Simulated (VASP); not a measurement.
Here is a VASP 6.6.1 calculation.

File INCAR:

```
PREC = Accurate ; ENCUT = 600
EDIFF = 1E-6 ; ISMEAR = 0
SIGMA = 0.1 ; LREAL = False
LASPH = True ; NELM = 120
ALGO = Normal ; ISIF = 2
LWAVE = False ; LCHARG = True
GGA = PE ; LELF = True
LVHAR = True ; NBANDS = 30
GGA_COMPAT = False
```

The input KPOINTS:

```
regular mesh
0
Gamma
  6 6 6
```

File POSCAR:

```
YAl3N4
1.0
   -3.2840000000      0.0000000000      0.0000000000
    0.0000000000      5.6880548521      0.0000000000
    1.6420000000     -2.8440274260     -5.1865000000
Y Al N
1 3 4
Direct
    0.0000000000      0.3333333300      0.0000000000
    0.5000000000      0.8333333300      0.0000000000
    0.7500000000      0.4166666700      0.5000000000
    0.2500000000      0.9166666700      0.5000000000
    0.8090000000      0.1423333300      0.6180000000
    0.3090000000      0.6423333300      0.6180000000
    0.5590000000      0.2256666700      0.1180000000
    0.0590000000      0.7256666700      0.1180000000
```

Potentials or basis: VASP PAW PBE potentials, release 64 (Y_sv, Al, N).

Launch:

```console
$ cat potpaw_PBE.64/Y_sv/POTCAR potpaw_PBE.64/Al/POTCAR potpaw_PBE.64/N/POTCAR > POTCAR
$ mpirun -np 1 vasp_std > vasp.out
```

Problem. Predict the largest force.

Solution. 6.347 eV/Å.

Problem. What does it give for the band gap on the k mesh?

Solution. 2.28 eV (least direct gap 2.99 eV).

Problem. What does it give for the pressure?

Solution. 11.2 GPa.

Stress tensor (GPa, compression positive):
```
10.36  0.00  0.00
 0.00 11.17 -0.26
 0.00 -0.26 12.15
```

Caveat: the cell stands under pressure; forces of over 1 eV/Å act on the atoms, so gaps and moduli don't describe the material at rest. A k mesh can miss the band edges.

Run time: the PBE single point behind this (8 atoms in its input) took 7.3 min of wall time on one MPI rank of virtual AMD Turin. The host was shared, so the time is rough.
